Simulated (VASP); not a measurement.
# TaF3 (P1) in VASP: single point with r2SCAN

Aim: the single point of TaF3 with r2SCAN.

Everything below comes from runs of VASP 6.6.1. Logs are shortened: lines on timing, memory, paths and dates and some standing lists are left out, and cuts for length are marked.

### Step 1. The cell of the first run

The typed cell holds 4 atoms: a = 3.881 Å, b = 3.860 Å, c = 3.977 Å, α = 89.97°, β = 89.81°, γ = 90.97°.

### Step 2. Single point, r2SCAN

Input file POSCAR:

```
TaF3
1.0
    3.8810858800     -0.0326279100      0.0063610200
   -0.0326279100      3.8601926400      0.0011050500
    0.0063610200      0.0011050500      3.9774117700
Ta F
1 3
Direct
    0.9889930000      0.0102860000      0.0002910000
    0.5001190000      0.0050250000      0.0112410000
    0.9980050000      0.5097030000      0.9579320000
    0.0171780000      0.0081520000      0.5015460000
```

Input file INCAR.step1:

```
SYSTEM = TaF3
  PREC = Accurate
  ENCUT = 660
  ISMEAR = 1
  SIGMA = 0.0233
  LREAL = .False.
  LASPH = .True.
  NELM = 120
  NBANDS = 24
  GGA = PE
  ALGO = Normal
  EDIFF = 1E-5
  LWAVE = .True.
  LCHARG = .False.
  GGA_COMPAT = .False.
```

Input file INCAR.step2:

```
SYSTEM = TaF3
  PREC = Accurate
  ENCUT = 660
  EDIFF = 1E-6
  ISMEAR = 1
  SIGMA = 0.0233
  LREAL = .False.
  LASPH = .True.
  NELM = 120
  ALGO = Normal
  ISIF = 2
  LWAVE = .False.
  LCHARG = .False.
  METAGGA = R2SCAN
  LMIXTAU = .True.
  NBANDS = 24
  ISTART = 1
  GGA_COMPAT = .False.
```

Input file KPOINTS:

```
Automatic mesh
0
Gamma
  5 5 5
  0.5 0 0
```

Potentials or basis: VASP PAW PBE potentials, release 64 (Ta_pv, F).

On the command line:

```sh
$ cat potpaw_PBE.64/Ta_pv/POTCAR potpaw_PBE.64/F/POTCAR > POTCAR
$ cp INCAR.step1 INCAR
$ mpirun -np 1 vasp_std > vasp.out
$ cp INCAR.step2 INCAR
$ mpirun -np 1 vasp_std > vasp.out
```

OUTCAR:

```text
SYSTEM = TaF3
   PREC = Accurate
   ENCUT = 660
   EDIFF = 1E-6
   ISMEAR = 1
   LREAL = .False.
   LASPH = .True.
   NELM = 120
   ISIF = 2
   METAGGA = R2SCAN
   ISTART = 1

 ion  position               nearest neighbor table
   1  0.989  0.010  0.000-   2 1.90   3 1.93   3 1.94   2 1.98   4 1.99   4 2.00
   2  0.500  0.005  0.011-   1 1.90   1 1.98
   3  0.998  0.510  0.958-   1 1.93   1 1.94
   4  0.017  0.008  0.502-   1 1.99   1 2.00

  LATTYP: Found a triclinic cell.
 ALAT       =     6.7377736033
 B/A-ratio  =     0.5903162149
 C/A-ratio  =     0.5729386167
 COS(alpha) =     0.0005505613
 COS(beta)  =     0.5635529577
 COS(gamma) =     0.5924956075

  Lattice vectors:

 A1 = (  -3.8548189900,  -3.8286697800,  -3.9848778400)
 A2 = (  -0.0063610200,  -0.0011050500,  -3.9774117700)
 A3 = (   0.0326279100,  -3.8601926400,  -0.0011050500)

Analysis of symmetry for initial positions (statically):
=====================================================================
 Subroutine PRICEL returns:
 Original cell was already a primitive cell.

 Routine SETGRP: Setting up the symmetry group for a
 triclinic supercell.

 Subroutine GETGRP returns: Found  1 space group operations
 (whereof  1 operations were pure point group operations)
 out of a pool of  2 trial point group operations.

The static configuration has the point symmetry C_1 .

Analysis of symmetry for dynamics (positions and initial velocities):
=====================================================================
 Subroutine PRICEL returns:
 Original cell was already a primitive cell.

 Routine SETGRP: Setting up the symmetry group for a
 triclinic supercell.

 Subroutine GETGRP returns: Found  1 space group operations
 (whereof  1 operations were pure point group operations)
 out of a pool of  2 trial point group operations.

The dynamic configuration has the point symmetry C_1 .

 Subroutine INISYM returns: Found  1 space group operations
 (whereof  1 operations are pure point group operations),
 and found     1 'primitive' translations

----------------------------------------------------------------------------------------

                                     Primitive cell

  volume of cell :      59.5841

  direct lattice vectors                    reciprocal lattice vectors
     3.881085880 -0.032627910  0.006361020     0.257678836  0.002178124 -0.000412707
    -0.032627910  3.860192640  0.001105050     0.002178124  0.259072861 -0.000075462
     0.006361020  0.001105050  3.977411770    -0.000412707 -0.000075462  0.251420463

  length of vectors
     3.881228240  3.860330688  3.977417010     0.257688372  0.259082028  0.251420813

  position of ions in fractional coordinates (direct lattice)
     0.988993000  0.010286000  0.000291000
     0.500119000  0.005025000  0.011241000
     0.998005000  0.509703000  0.957932000
     0.017178000  0.008152000  0.501546000

  ion indices of the primitive-cell ions
   primitive index   ion index
                 1           1
                 2           2
                 3           3
                 4           4

----------------------------------------------------------------------------------------

 KPOINTS: Automatic mesh

Automatic generation of k-mesh.
 Grid dimensions read from file:
 generate k-points for:    5    5    5

 Generating k-lattice:

  Cartesian coordinates                     Fractional coordinates (reciprocal lattice)
     0.051535767  0.000435625 -0.000082541     0.200000000 -0.000000000  0.000000000
     0.000435625  0.051814572 -0.000015092    -0.000000000  0.200000000 -0.000000000
    -0.000082541 -0.000015092  0.050284093     0.000000000 -0.000000000  0.200000000

  Length of vectors
     0.051537674  0.051816406  0.050284163

  Shift w.r.t. Gamma in fractional coordinates (k-lattice)
     0.500000000  0.000000000  0.000000000

 Subroutine IBZKPT returns following result:
 ===========================================

 Found     63 irreducible k-points:

 Following reciprocal coordinates:
            Coordinates               Weight
  0.100000 -0.000000  0.000000      2.000000
  0.300000 -0.000000  0.000000      2.000000
  0.500000 -0.000000  0.000000      1.000000
  0.100000  0.200000 -0.000000      2.000000
  0.300000  0.200000 -0.000000      2.000000
  0.500000  0.200000  0.000000      2.000000
[... 16 lines left out ...]
 -0.100000  0.200000  0.200000      2.000000
  0.100000  0.400000  0.200000      2.000000
 [... further k-points ...]
   k-points           NKPTS =     63   k-points in BZ     NKDIM =     63   number of bands    NBANDS=     24
   number of dos      NEDOS =    301   number of ions     NIONS =      4
   total plane-waves  NPLWV =  41472
   dimension x,y,z NGX =    36 NGY =   32 NGZ =   36
   dimension x,y,z NGXF=    72 NGYF=   64 NGZF=   72
   ions per type =               1   3
   NGX,Y,Z   is equivalent  to a cutoff of  15.42, 13.78, 15.05 a.u.
   NGXF,Y,Z  is equivalent  to a cutoff of  30.84, 27.56, 30.09 a.u.
 SYSTEM =  TaF3
   PREC   = accura    normal or accurate (medium, high low for compatibility)
   ISTART =      1    job   : 0-new  1-cont  2-samecut
   ICHARG =      0    charge: 1-file 2-atom 10-const
   ISPIN  =      1    spin polarized calculation?
   LNONCOLLINEAR =      F non collinear calculations
   LSORBIT =      F    spin-orbit coupling
   LASPH  =      T    aspherical Exc in radial PAW
   ENCUT  =  660.0 eV  48.51 Ry    6.96 a.u.   8.13  8.09  8.33*2*pi/ulx,y,z
   NELM   =    120;   NELMIN=  2; NELMDL=  0     # of ELM steps
   EDIFF  = 0.1E-05   stopping-criterion for ELM
   LREAL  =      F    real-space projection
   EDIFFG = 0.1E-04   stopping-criterion for IOM
   NSW    =      0    number of steps for IOM
   IBRION =     -1    ionic relax: 0-MD 1-quasi-New 2-CG
   NFREE  =      0    steps in history (QN), initial steepest desc. (CG)
   ISIF   =      2    stress and relaxation
   ISYM   =      2    0-nonsym 1-usesym 2-fastsym
   POTIM  = 0.5000    time-step for ionic-motion
   TEBEG  =    0.0;   TEEND  =   0.0 temperature during run
   PSTRESS=    0.0 pullay stress
   NELECT =      32.0000    total number of electrons
   NUPDOWN=      -1.0000    fix difference up-down
   EMIN   =  10.00;   EMAX   =-10.00  energy-range for DOS
   EFERMI =   0.00;   METHOD = LEGACY
   ISMEAR =     1;   SIGMA  =   0.02  broadening in eV -4-tet -1-fermi 0-gaus
   EFERMI_NEDOS =   21; number of points for ismear=-14 and -15
   IALGO  =     38    algorithm
   IMIX   =      4    mixing-type and parameters
     AMIX     =   0.40;   BMIX     =  1.00
     AMIX_MAG =   1.60;   BMIX_MAG =  1.00
  volume/ion in A,a.u.               =      14.90       100.52
  Fermi-wavevector in a.u.,A,eV,Ry     =   1.330703  2.514665 24.092807  1.770771
  Thomas-Fermi vector in A             =   2.459770
   LORBIT       =      0    0 simple, 1 ext, 2 COOP (PROOUT), +10 PAW based schemes
   METAGGA = R2SCAN    functional components
   LHFCALC =     F    Hartree Fock is set to
   AEXX    =    0.0000 exact exchange contribution
   IVDW    =     0    specifies the selected vdW correction
   LEPSILON=     F    determine dielectric tensor
   LRPA    =     F    only Hartree local field effects (RPA)
 non-spin polarized calculation
 Methfessel and Paxton  Order N= 1 SIGMA  =   0.02
  energy-cutoff  :      660.00
  volume of cell :       59.58
 maximum number of plane-waves:      2310
 NGX is ok and might be reduce to    36
   NGX = 17   NGY = 17   NGZ = 17

 number of electron      32.0000011 magnetization

 Free energy of the ion-electron system (eV)
  ---------------------------------------------------
  ext. energy  EPLUGINS =         0.00000000
  ---------------------------------------------------
  free energy    TOTEN  =       -67.43431742 eV

  energy without entropy =      -67.43411658  energy(sigma->0) =      -67.43425047

 E-fermi :   4.9196     XC(G=0):  -9.6108

 val. band max:        4.9172099822   @ k =   0.3000   0.4000  -0.0000
 cond. band min:       4.9219708295   @ k =  -0.3000   0.4000   0.0000
 fundamental gap:      0.0047608473
 Fermi energy:         4.9195715875

 k-point     1 :       0.1000   -0.0000    0.0000
  band No.  band energies     occupation
      1     -33.6060      2.00000
      2     -33.4536      2.00000
      3     -33.4003      2.00000
      4     -25.8845      2.00000
      5     -25.6367      2.00000
      6     -25.2442      2.00000
[... 16 lines left out ...]
     23      13.6521      0.00000
     24      13.9437      0.00000

 k-point     2 :       0.3000   -0.0000    0.0000
  band No.  band energies     occupation
      1     -33.8672      2.00000
      2     -33.4505      2.00000
      3     -33.3970      2.00000
      4     -25.8025      2.00000
      5     -25.2635      2.00000
      6     -24.9433      2.00000
[... 16 lines left out ...]
     23      14.0777      0.00000
     24      14.1825      0.00000

 k-point     3 :       0.5000   -0.0000    0.0000
  band No.  band energies     occupation
      1     -34.0148      2.00000
      2     -33.4484      2.00000
      3     -33.3948      2.00000
      4     -25.7931      2.00000
      5     -25.2526      2.00000
      6     -24.4795      2.00000
[... 16 lines left out ...]
     23      14.0836      0.00000
     24      14.6100      0.00000
[... 514 lines left out ...]
 k-point    23 :      -0.1000    0.2000    0.2000
  band No.  band energies     occupation
      1     -33.6373      2.00000
      2     -33.5967      2.00000
      3     -33.5105      2.00000
      4     -25.7302      2.00000
      5     -25.3055      2.00000
      6     -24.9172      2.00000
[... 16 lines left out ...]
     23      12.2662      0.00000
     24      13.5923      0.00000

 k-point    24 :       0.1000    0.4000    0.2000
  band No.  band energies     occupation
      1     -33.8869      2.00000
      2     -33.5965      2.00000
      3     -33.5088      2.00000
      4     -25.7082      2.00000
      5     -24.9271      2.00000
      6     -24.5455      2.00000
[... 16 lines left out ...]
     23      12.8246      0.00000
     24      14.0779      0.00000

 [... further k-points ...]

------------------------ aborting loop because EDIFF is reached ----------------------------------------

  FORCE on cell =-STRESS in cart. coord.  units (eV):
  Direction    XX          YY          ZZ          XY          YZ          ZX
  --------------------------------------------------------------------------------------
  -------------------------------------------------------------------------------------
  Total        9.7558982      9.9974576      4.9892189     -0.2665826     -0.0365038     -0.0930559
  in kB      262.3294789    268.8248455    134.1567092     -7.1682255     -0.9815636     -2.5022095
  external PRESSURE =     221.7703445 kB  Pullay stress =       0.0000000 kB

 VOLUME and BASIS-vectors are now :
 -----------------------------------------------------------------------------
  energy-cutoff  :      660.00
  volume of cell :       59.58
      direct lattice vectors                 reciprocal lattice vectors
     3.881085880 -0.032627910  0.006361020     0.257678836  0.002178124 -0.000412707
    -0.032627910  3.860192640  0.001105050     0.002178124  0.259072861 -0.000075462
     0.006361020  0.001105050  3.977411770    -0.000412707 -0.000075462  0.251420463

 POSITION                                       TOTAL-FORCE (eV/Angst)
 -----------------------------------------------------------------------------------
      3.83803      0.00744      0.00746         2.178014     -0.213441     -0.255577
      1.94091      0.00309      0.04790        -1.644912      0.076427     -0.102399
      3.86281      1.93605      3.81700        -0.120558      0.105536      0.533990
      0.06959      0.03146      1.99497        -0.412544      0.031478     -0.176014
 -----------------------------------------------------------------------------------
    total drift:                               -0.004991     -0.004522      0.003213

  FREE ENERGIE OF THE ION-ELECTRON SYSTEM (eV)
  ---------------------------------------------------
  free  energy   TOTEN  =       -67.4343174242 eV

  energy  without entropy=      -67.4341165760  energy(sigma->0) =      -67.43425047
```

It took 5.4 min on 1 thread of Intel Xeon (Emerald Rapids), shared host; peak memory 0.28 GiB.

What came out:

```yaml
Free_energy: -67.4343 eV
Pressure: 22.2 GPa
Largest_force: 2.203 eV/Å
Band_gap_on_the_k_mesh: zero (bands 16 and 17 overlap by 2.24 eV)
```

Forces on the atoms (eV/Å):
```
Ta   2.178 -0.213 -0.256
F   -1.645  0.076 -0.102
F   -0.121  0.106  0.534
F   -0.413  0.031 -0.176
```

Stress tensor (GPa, compression positive):
```
26.23 -0.72 -0.25
-0.72 26.88 -0.10
-0.25 -0.10 13.42
```

Levels at points of the mesh, in eV from the Fermi level:
```csv
k point,band 12,band 13,band 14,band 15,band 16,band 17,band 18,band 19,band 20,band 21
"(0.50, 0.00, 0.00)",-10.44,-9.83,-9.75,-9.55,-0.90,0.46,0.49,2.13,2.47,3.06
```

Caveat: the stress differs along the axes, from 13 to 27 GPa; the PAW data sets were made with another functional, which shifts forces and pressure a little; spin-orbit coupling is left out, which moves the levels of the heavy elements.
